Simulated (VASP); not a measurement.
# ZnB26As27 (a cell with a defect) in VASP: relaxation of the atoms with PBE

Aim: the relaxation of the atoms of ZnB26As27 (a cell with a defect) with PBE.

All numbers are computed with VASP 6.6.1; they aren't measurements. Logs are shortened: lines on timing, memory, paths and dates and some standing lists are left out, and cuts for length are marked.

### 1 The cell of the first run

The cell holds a defect, 54 atoms: a = 10.134 Å, b = 10.134 Å, c = 10.134 Å, α = 60.00°, β = 60.00°, γ = 60.00°.

### 2 Relaxation of the atoms, PBE

File INCAR:

```
SYSTEM = ZnB26As27
PREC     = Accurate       ! precision mode
ENCUT    = 520            ! plane-wave cutoff, eV
EDIFF    = 1E-6           ! SCF threshold, eV
ISMEAR   = -1             ! smearing method
SIGMA    = 0.01           ! smearing width, eV
LREAL    = Auto         
LASPH    = .TRUE.         ! aspherical terms in the spheres
NELM     = 80             ! most SCF steps
ALGO     = Normal         ! electronic algorithm
ISIF     = 2              ! what is computed and relaxed
LWAVE    = .FALSE.        ! write WAVECAR
LCHARG   = .FALSE.        ! write CHGCAR
GGA      = PE             ! functional
IBRION   = 2              ! ionic algorithm
NSW      = 60             ! ionic steps
EDIFFG   = -0.03          ! ionic threshold
NELECT   = 226.0        
LUSENCCL = .FALSE.
```

File KPOINTS:

```
Automatic mesh
0
G
  2 2 2
  0 0 0
```

File POSCAR:

```
ZnB26As27
1.0
    0.0000000000      7.1655000000      7.1655000000
    7.1655000000      0.0000000000      7.1655000000
    7.1655000000      7.1655000000      0.0000000000
Zn B As
1 26 27
Direct
    0.0000000000      0.0000000000      0.0000000000
    0.0000000000      0.0000000000      0.3333333333
    0.0000000000      0.0000000000      0.6666666667
    0.0000000000      0.3333333333      0.0000000000
    0.0000000000      0.3333333333      0.3333333333
    0.0000000000      0.3333333333      0.6666666667
    0.0000000000      0.6666666667      0.0000000000
    0.0000000000      0.6666666667      0.3333333333
    0.0000000000      0.6666666667      0.6666666667
    0.3333333333      0.0000000000      0.0000000000
    0.3333333333      0.0000000000      0.3333333333
    0.3333333333      0.0000000000      0.6666666667
    0.3333333333      0.3333333333      0.0000000000
    0.3333333333      0.3333333333      0.3333333333
    0.3333333333      0.3333333333      0.6666666667
    0.3333333333      0.6666666667      0.0000000000
    0.3333333333      0.6666666667      0.3333333333
    0.3333333333      0.6666666667      0.6666666667
    0.6666666667      0.0000000000      0.0000000000
    0.6666666667      0.0000000000      0.3333333333
    0.6666666667      0.0000000000      0.6666666667
    0.6666666667      0.3333333333      0.0000000000
    0.6666666667      0.3333333333      0.3333333333
    0.6666666667      0.3333333333      0.6666666667
    0.6666666667      0.6666666667      0.0000000000
    0.6666666667      0.6666666667      0.3333333333
    0.6666666667      0.6666666667      0.6666666667
    0.0833333333      0.0833333333      0.0833333333
    0.0833333333      0.0833333333      0.4166666667
    0.0833333333      0.0833333333      0.7500000000
    0.0833333333      0.4166666667      0.0833333333
    0.0833333333      0.4166666667      0.4166666667
    0.0833333333      0.4166666667      0.7500000000
    0.0833333333      0.7500000000      0.0833333333
    0.0833333333      0.7500000000      0.4166666667
    0.0833333333      0.7500000000      0.7500000000
    0.4166666667      0.0833333333      0.0833333333
    0.4166666667      0.0833333333      0.4166666667
    0.4166666667      0.0833333333      0.7500000000
    0.4166666667      0.4166666667      0.0833333333
    0.4166666667      0.4166666667      0.4166666667
    0.4166666667      0.4166666667      0.7500000000
    0.4166666667      0.7500000000      0.0833333333
    0.4166666667      0.7500000000      0.4166666667
    0.4166666667      0.7500000000      0.7500000000
    0.7500000000      0.0833333333      0.0833333333
    0.7500000000      0.0833333333      0.4166666667
    0.7500000000      0.0833333333      0.7500000000
    0.7500000000      0.4166666667      0.0833333333
    0.7500000000      0.4166666667      0.4166666667
    0.7500000000      0.4166666667      0.7500000000
    0.7500000000      0.7500000000      0.0833333333
    0.7500000000      0.7500000000      0.4166666667
    0.7500000000      0.7500000000      0.7500000000
```

Potentials or basis: VASP PAW PBE potentials, release 64 (Zn, B, As).

Launch:

```bash
cat potpaw_PBE.64/Zn/POTCAR potpaw_PBE.64/B/POTCAR potpaw_PBE.64/As/POTCAR > POTCAR
mpirun -np 1 vasp_std > vasp.out
```

OUTCAR:

```text
SYSTEM = ZnB26As27
   PREC = Accurate
   ENCUT = 520
   EDIFF = 1E-6
   ISMEAR = -1
   LREAL = Auto
   LASPH = .TRUE.
   NELM = 80
   ISIF = 2
   GGA = PE
   IBRION = 2
   NSW = 60
   EDIFFG = -0.03
   NELECT = 226.0

 ion  position               nearest neighbor table
   1  0.000  0.000  0.000-  28 2.07  30 2.07  34 2.07  46 2.07
   2  0.000  0.000  0.333-  28 2.07  29 2.07  35 2.07  47 2.07
   3  0.000  0.000  0.667-  30 2.07  29 2.07  36 2.07  48 2.07
   4  0.000  0.333  0.000-  28 2.07  31 2.07  33 2.07  49 2.07
   5  0.000  0.333  0.333-  29 2.07  31 2.07  50 2.07  32 2.07
   6  0.000  0.333  0.667-  30 2.07  32 2.07  33 2.07  51 2.07
[... 46 lines left out ...]
  53  0.750  0.750  0.417-   8 2.07  20 2.07  26 2.07  27 2.07
  54  0.750  0.750  0.750-  27 2.07  21 2.07  25 2.07   9 2.07

  LATTYP: Found a face centered cubic cell.
 ALAT       =    14.3310000000

  Lattice vectors:

 A1 = (   0.0000000000,   7.1655000000,   7.1655000000)
 A2 = (   7.1655000000,   0.0000000000,   7.1655000000)
 A3 = (   7.1655000000,   7.1655000000,   0.0000000000)

Analysis of symmetry for initial positions (statically):
=====================================================================
 Subroutine PRICEL returns:
 Original cell was already a primitive cell.

 Routine SETGRP: Setting up the symmetry group for a
 face centered cubic supercell.

 Subroutine GETGRP returns: Found 24 space group operations
 (whereof 24 operations were pure point group operations)
 out of a pool of 48 trial point group operations.

The static configuration has the point symmetry T_d .

Analysis of symmetry for dynamics (positions and initial velocities):
=====================================================================
 Subroutine PRICEL returns:
 Original cell was already a primitive cell.

 Routine SETGRP: Setting up the symmetry group for a
 face centered cubic supercell.

 Subroutine GETGRP returns: Found 24 space group operations
 (whereof 24 operations were pure point group operations)
 out of a pool of 48 trial point group operations.

The dynamic configuration has the point symmetry T_d .

 Subroutine INISYM returns: Found 24 space group operations
 (whereof 24 operations are pure point group operations),
 and found     1 'primitive' translations

----------------------------------------------------------------------------------------

                                     Primitive cell

  volume of cell :     735.8165

  direct lattice vectors                    reciprocal lattice vectors
     0.000000000  7.165500000  7.165500000    -0.069778801  0.069778801  0.069778801
     7.165500000  0.000000000  7.165500000     0.069778801 -0.069778801  0.069778801
     7.165500000  7.165500000  0.000000000     0.069778801  0.069778801 -0.069778801

  length of vectors
    10.133547281 10.133547281 10.133547281     0.120860429  0.120860429  0.120860429

  position of ions in fractional coordinates (direct lattice)
     0.000000000  0.000000000  0.000000000
     0.000000000  0.000000000  0.333333333
     0.000000000  0.000000000  0.666666667
     0.000000000  0.333333333  0.000000000
     0.000000000  0.333333333  0.333333333
     0.000000000  0.333333333  0.666666667
[... 46 lines left out ...]
     0.750000000  0.750000000  0.416666667
     0.750000000  0.750000000  0.750000000

  ion indices of the primitive-cell ions
   primitive index   ion index
                 1           1
                 2           2
                 3           3
                 4           4
                 5           5
                 6           6
[... 46 lines left out ...]
                53          53
                54          54

----------------------------------------------------------------------------------------

 KPOINTS: Automatic mesh

Automatic generation of k-mesh.
 Grid dimensions read from file:
 generate k-points for:    2    2    2

 Generating k-lattice:

  Cartesian coordinates                     Fractional coordinates (reciprocal lattice)
    -0.034889401  0.034889401  0.034889401     0.500000000  0.000000000  0.000000000
     0.034889401 -0.034889401  0.034889401     0.000000000  0.500000000  0.000000000
     0.034889401  0.034889401 -0.034889401     0.000000000  0.000000000  0.500000000

  Length of vectors
     0.060430214  0.060430214  0.060430214

  Shift w.r.t. Gamma in fractional coordinates (k-lattice)
     0.000000000  0.000000000  0.000000000

 Subroutine IBZKPT returns following result:
 ===========================================

 Found      3 irreducible k-points:

 Following reciprocal coordinates:
            Coordinates               Weight
  0.000000  0.000000  0.000000      1.000000
  0.500000  0.000000  0.000000      4.000000
  0.500000  0.500000  0.000000      3.000000
   k-points           NKPTS =      3   k-points in BZ     NKDIM =      3   number of bands    NBANDS=    141
   number of dos      NEDOS =    301   number of ions     NIONS =     54
   total plane-waves  NPLWV = 512000
   dimension x,y,z NGX =    80 NGY =   80 NGZ =   80
   dimension x,y,z NGXF=   160 NGYF=  160 NGZF=  160
   ions per type =               1  26  27
   NGX,Y,Z   is equivalent  to a cutoff of  13.12, 13.12, 13.12 a.u.
   NGXF,Y,Z  is equivalent  to a cutoff of  26.25, 26.25, 26.25 a.u.
 SYSTEM =  ZnB26As27
   PREC   = accura    normal or accurate (medium, high low for compatibility)
   ISTART =      0    job   : 0-new  1-cont  2-samecut
   ICHARG =      2    charge: 1-file 2-atom 10-const
   ISPIN  =      1    spin polarized calculation?
   LNONCOLLINEAR =      F non collinear calculations
   LSORBIT =      F    spin-orbit coupling
   LASPH  =      T    aspherical Exc in radial PAW
   ENCUT  =  520.0 eV  38.22 Ry    6.18 a.u.  18.84 18.84 18.84*2*pi/ulx,y,z
   NELM   =     80;   NELMIN=  2; NELMDL= -5     # of ELM steps
   EDIFF  = 0.1E-05   stopping-criterion for ELM
   LREAL  =      T    real-space projection
   EDIFFG = -.3E-01   stopping-criterion for IOM
   NSW    =     60    number of steps for IOM
   IBRION =      2    ionic relax: 0-MD 1-quasi-New 2-CG
   NFREE  =      1    steps in history (QN), initial steepest desc. (CG)
   ISIF   =      2    stress and relaxation
   ISYM   =      2    0-nonsym 1-usesym 2-fastsym
   POTIM  = 0.5000    time-step for ionic-motion
   TEBEG  =    0.0;   TEEND  =   0.0 temperature during run
   PSTRESS=    0.0 pullay stress
   NELECT =     226.0000    total number of electrons
   NUPDOWN=      -1.0000    fix difference up-down
   EMIN   =  10.00;   EMAX   =-10.00  energy-range for DOS
   EFERMI =   0.00;   METHOD = LEGACY
   ISMEAR =    -1;   SIGMA  =   0.01  broadening in eV -4-tet -1-fermi 0-gaus
   EFERMI_NEDOS =   21; number of points for ismear=-14 and -15
   IALGO  =     38    algorithm
   IMIX   =      4    mixing-type and parameters
     AMIX     =   0.40;   BMIX     =  1.00
     AMIX_MAG =   1.60;   BMIX_MAG =  1.00
  volume/ion in A,a.u.               =      13.63        91.95
  Fermi-wavevector in a.u.,A,eV,Ry     =   1.104556  2.087309 16.599711  1.220044
  Thomas-Fermi vector in A             =   2.241031
   LORBIT       =      0    0 simple, 1 ext, 2 COOP (PROOUT), +10 PAW based schemes
   GGA     = PE    functional components
   LHFCALC =     F    Hartree Fock is set to
   AEXX    =    0.0000 exact exchange contribution
   IVDW    =     0    specifies the selected vdW correction
   LEPSILON=     F    determine dielectric tensor
   LRPA    =     F    only Hartree local field effects (RPA)
 conjugate gradient relaxation of ions
 non-spin polarized calculation
  energy-cutoff  :      520.00
  volume of cell :      735.82
 maximum number of plane-waves:     19902
 NGX is ok and might be reduce to    80

--------------------------------------- Ionic step        1  -------------------------------------------

 number of electron     226.0000012 magnetization

 Free energy of the ion-electron system (eV)
  ---------------------------------------------------
  ext. energy  EPLUGINS =         0.00000000
  ---------------------------------------------------
  free energy    TOTEN  =      -291.84681383 eV

  energy without entropy =     -291.84681383  energy(sigma->0) =     -291.84681383

------------------------ aborting loop because EDIFF is reached ----------------------------------------

  FORCE on cell =-STRESS in cart. coord.  units (eV):
  Direction    XX          YY          ZZ          XY          YZ          ZX
  --------------------------------------------------------------------------------------
  -------------------------------------------------------------------------------------
  Total       43.3672937     43.3672937     43.3672937      0.0000000     -0.0000000      0.0000000
  in kB       94.4285687     94.4285687     94.4285687      0.0000000     -0.0000000      0.0000000
  external PRESSURE =      94.4285687 kB  Pullay stress =       0.0000000 kB
[... 513 lines left out ...]
  energy  without entropy=     -293.4330097130  energy(sigma->0) =     -293.43300971

--------------------------------------- Ionic step        7  -------------------------------------------

 number of electron     226.0000013 magnetization

 Free energy of the ion-electron system (eV)
  ---------------------------------------------------
  ext. energy  EPLUGINS =         0.00000000
  ---------------------------------------------------
  free energy    TOTEN  =      -293.43330783 eV

  energy without entropy =     -293.43330783  energy(sigma->0) =     -293.43330783

 E-fermi :   6.7750     XC(G=0): -10.6483

 val. band max:        6.5031986758   @ k =   0.0000   0.0000   0.0000
 cond. band min:       7.3691306316   @ k =   0.0000   0.0000   0.0000
 fundamental gap:      0.8659319558
 Fermi energy:         6.7750274060

 k-point     1 :       0.0000    0.0000    0.0000
  band No.  band energies     occupation
      1      -9.3117      2.00000
      2      -7.6576      2.00000
      3      -7.6576      2.00000
      4      -7.6576      2.00000
      5      -7.6302      2.00000
      6      -7.5882      2.00000
[... 117 lines left out ...]
    124       8.5432      0.00000
    125       8.5432      0.00000

 k-point     2 :       0.5000    0.0000    0.0000
  band No.  band energies     occupation
      1      -8.9102      2.00000
      2      -8.8110      2.00000
      3      -7.7559      2.00000
      4      -7.7559      2.00000
      5      -7.7555      2.00000
      6      -7.6959      2.00000
[... 117 lines left out ...]
    124       8.9137      0.00000
    125       8.9137      0.00000

 k-point     3 :       0.5000    0.5000    0.0000
  band No.  band energies     occupation
      1      -8.7512      2.00000
      2      -8.6810      2.00000
      3      -8.1783      2.00000
      4      -8.1573      2.00000
      5      -8.1573      2.00000
      6      -7.9475      2.00000
[... 117 lines left out ...]
    124       9.4278      0.00000
    125       9.5232      0.00000
 [bands above 125 left out]

------------------------ aborting loop because EDIFF is reached ----------------------------------------

  FORCE on cell =-STRESS in cart. coord.  units (eV):
  Direction    XX          YY          ZZ          XY          YZ          ZX
  --------------------------------------------------------------------------------------
  -------------------------------------------------------------------------------------
  Total       40.2078305     40.2078305     40.2078305     -0.0000000      0.0000000     -0.0000000
  in kB       87.5491082     87.5491082     87.5491082     -0.0000000      0.0000000     -0.0000000
  external PRESSURE =      87.5491082 kB  Pullay stress =       0.0000000 kB
[... 69 lines left out ...]
  FREE ENERGIE OF THE ION-ELECTRON SYSTEM (eV)
  ---------------------------------------------------
  free  energy   TOTEN  =      -293.4333078328 eV

  energy  without entropy=     -293.4333078328  energy(sigma->0) =     -293.43330783

 reached required accuracy - stopping structural energy minimisation
```

Run time: 10 min. Hardware: 1 × NVIDIA H100 80GB with 1 thread of AMD EPYC 7R13 (Zen 3), shared host; peak memory 1.8 GiB.

What came out:

| Item | Value |
| --- | --- |
| Free energy | -293.4333 eV |
| Energy gained by relaxing | 29.4 meV/atom |
| Ionic steps | 7 |
| Largest force after relaxing | 0.021 eV/Å |

Forces on the atoms (eV/Å):
```
Zn   0.000  0.000  0.000
B    0.001  0.001  0.019
B   -0.001 -0.001  0.019
B    0.001  0.019  0.001
B   -0.001  0.001  0.001
B   -0.019 -0.001  0.001
B   -0.001  0.019 -0.001
B   -0.019  0.001 -0.001
B    0.000  0.000  0.000
B    0.019  0.001  0.001
B    0.001 -0.001  0.001
B   -0.001 -0.019  0.001
B    0.001  0.001 -0.001
B   -0.001 -0.001 -0.001
B    0.000  0.000 -0.002
B   -0.001  0.001 -0.019
B    0.000 -0.002  0.000
B    0.002  0.000  0.000
B    0.019 -0.001 -0.001
B    0.001 -0.019 -0.001
B    0.000  0.000  0.000
B    0.001 -0.001 -0.019
B   -0.002  0.000  0.000
B    0.000  0.002  0.000
B    0.000  0.000  0.000
B    0.000  0.000  0.002
B    0.000  0.000  0.000
As  -0.003 -0.003 -0.003
As   0.000  0.000 -0.008
As   0.003  0.003 -0.003
As   0.000 -0.008  0.000
As   0.008  0.000  0.000
As   0.000  0.000  0.006
As   0.003 -0.003  0.003
As   0.000  0.006  0.000
As  -0.006  0.000  0.000
As  -0.008  0.000  0.000
As   0.000  0.008  0.000
As   0.000  0.000  0.006
As   0.000  0.000  0.008
As   0.012  0.012  0.012
As  -0.012 -0.012  0.012
As   0.000  0.006  0.000
As  -0.012  0.012 -0.012
As  -0.006  0.000  0.000
As  -0.003  0.003  0.003
As   0.006  0.000  0.000
As   0.000 -0.006  0.000
As   0.006  0.000  0.000
As   0.012 -0.012 -0.012
As   0.000 -0.006  0.000
As   0.000  0.000 -0.006
As   0.000  0.000 -0.006
As   0.000  0.000  0.000
```

Step by step:
```csv
step,energy change (eV),largest force (eV/Å),pressure (GPa)
1,0.0000,4.7904,9.44
2,-1.3258,1.3775,8.77
3,-1.5016,0.5218,8.77
4,-1.5784,0.2084,8.77
5,-1.5808,0.1427,8.77
6,-1.5862,0.0306,8.75
7,-1.5865,0.0206,8.75
```

Final structure:
```
Zn B As
1.0
     0.00000    7.16550    7.16550
     7.16550    0.00000    7.16550
     7.16550    7.16550    0.00000
Zn B As
1 26 27
Direct
  0.00000 0.00000 0.00000
  0.00101 0.00101 0.33537
  0.00101 0.00101 0.66262
  0.00101 0.33537 0.00101
  0.00028 0.33324 0.33324
  0.00101 0.33537 0.66262
  0.00101 0.66262 0.00101
  0.00101 0.66262 0.33537
  0.00063 0.66646 0.66646
  0.33537 0.00101 0.00101
  0.33324 0.00028 0.33324
  0.33537 0.00101 0.66262
  0.33324 0.33324 0.00028
  0.33324 0.33324 0.33324
  0.33327 0.33327 0.66673
  0.33537 0.66262 0.00101
  0.33327 0.66673 0.33327
  0.33327 0.66673 0.66673
  0.66262 0.00101 0.00101
  0.66262 0.00101 0.33537
  0.66646 0.00063 0.66646
  0.66262 0.33537 0.00101
  0.66673 0.33327 0.33327
  0.66673 0.33327 0.66673
  0.66646 0.66646 0.00063
  0.66673 0.66673 0.33327
  0.66646 0.66646 0.66646
  0.09028 0.09028 0.09028
  0.08244 0.08244 0.41756
  0.09028 0.09028 0.72917
  0.08244 0.41756 0.08244
  0.08244 0.41756 0.41756
  0.08317 0.41582 0.75050
  0.09028 0.72917 0.09028
  0.08317 0.75050 0.41582
  0.08317 0.75050 0.75050
  0.41756 0.08244 0.08244
  0.41756 0.08244 0.41756
  0.41582 0.08317 0.75050
  0.41756 0.41756 0.08244
  0.41659 0.41659 0.41659
  0.41659 0.41659 0.75022
  0.41582 0.75050 0.08317
  0.41659 0.75022 0.41659
  0.41582 0.75050 0.75050
  0.72917 0.09028 0.09028
  0.75050 0.08317 0.41582
  0.75050 0.08317 0.75050
  0.75050 0.41582 0.08317
  0.75022 0.41659 0.41659
  0.75050 0.41582 0.75050
  0.75050 0.75050 0.08317
  0.75050 0.75050 0.41582
  0.75000 0.75000 0.75000
```

Caveat: the cell carries a net charge on a neutralising background, which shifts energy and pressure; the cell is charged against a uniform background, so pressure and absolute levels hang on convention.
